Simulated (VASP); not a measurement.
Write the native input for VASP 6.6.1 that does the following.

```yaml
Task: single point
Functional: r2SCAN
Potentials_or_basis: VASP PAW PBE potentials, release 64 (O, K_sv, Mo_sv, Mn_pv)
Cutoff: 520 eV
k_mesh: 7 × 7 × 7
Occupations: fermi-dirac, width 0.1 eV
Spin: no spin polarisation
Dipole_correction: no
Further_INCAR_settings: ALGO = Normal; EDIFF = 1e-06; NBANDS = 52
```

K2MnMoO6:

```xyz
10
Lattice="0.0000 4.1261 4.1261 4.1261 0.0000 4.1261 4.1261 4.1261 0.0000" Properties=species:S:1:pos:R:3 pbc="T T T"
O     2.1786    4.1261    4.1261
O     4.1261    2.1786    4.1261
O     6.0737    4.1261    4.1261
O     4.1261    6.0737    4.1261
O     4.1261    4.1261    2.1786
O     4.1261    4.1261    6.0737
K     2.0631    2.0631    2.0631
K     6.1892    6.1892    6.1892
Mo    4.1261    4.1261    4.1261
Mn    0.0000    0.0000    0.0000
```

One way to write it, as run:

POSCAR

```
K2MnMoO6
1.0
    0.0000000000      4.1261220000      4.1261220000
    4.1261220000      0.0000000000      4.1261220000
    4.1261220000      4.1261220000      0.0000000000
O K Mo Mn
6 2 1 1
Direct
    0.7360000000      0.2640000000      0.2640000000
    0.2640000000      0.7360000000      0.2640000000
    0.2640000000      0.7360000000      0.7360000000
    0.7360000000      0.2640000000      0.7360000000
    0.2640000000      0.2640000000      0.7360000000
    0.7360000000      0.7360000000      0.2640000000
    0.2500000000      0.2500000000      0.2500000000
    0.7500000000      0.7500000000      0.7500000000
    0.5000000000      0.5000000000      0.5000000000
    0.0000000000      0.0000000000      0.0000000000
```

INCAR.step1

```
  PREC = Accurate
  ENCUT = 520
  ISMEAR = -1
  SIGMA = 0.1
  LREAL = False
  LASPH = True
  NELM = 60
  NBANDS = 52
  GGA = PE
  ALGO = Normal
  EDIFF = 1E-4
  LWAVE = True
  LCHARG = False
```

INCAR.step2

```
  PREC = Accurate
  ENCUT = 520
  EDIFF = 1E-6
  ISMEAR = -1
  SIGMA = 0.1
  LREAL = False
  LASPH = True
  NELM = 60
  ALGO = Normal
  ISIF = 2
  LWAVE = False
  LCHARG = True
  METAGGA = R2SCAN
  LMIXTAU = True
  LELF = True
  LVHAR = True
  NBANDS = 52
  ISTART = 1
```

KPOINTS

```
regular mesh
0
Gamma
  7 7 7
```

Potentials or basis: VASP PAW PBE potentials, release 64 (O, K_sv, Mo_sv, Mn_pv).

Command:

```console
$ cat potpaw_PBE.64/O/POTCAR potpaw_PBE.64/K_sv/POTCAR potpaw_PBE.64/Mo_sv/POTCAR potpaw_PBE.64/Mn_pv/POTCAR > POTCAR
$ cp INCAR.step1 INCAR
$ mpirun -np 1 vasp_std > vasp.out
$ cp INCAR.step2 INCAR
$ mpirun -np 1 vasp_std > vasp.out
```

It gave:

```json
{
 "Pressure": "-19.0 GPa",
 "Largest force": "1.357 eV/Å",
 "Band gap on the k mesh": "zero (an odd number of electrons rules out a gap without spin polarisation)"
}
```

Caveat: the cell stands under tension; the PAW data sets were made with another functional, which shifts forces and pressure a little; an odd number of electrons without spin polarisation forces a metal; a magnetic or distorted state may lie lower; the run has no spin polarisation; semilocal functionals often make such compounds metallic where correlation or magnetic order opens a gap, which also shifts bond lengths.

Wall time 18 min on 1 thread of Intel(R) Xeon(R) Platinum 8259CL CPU @ 2.50GHz (Skylake/Cascade Lake), with other jobs on the host, peak memory 0.45 GiB.
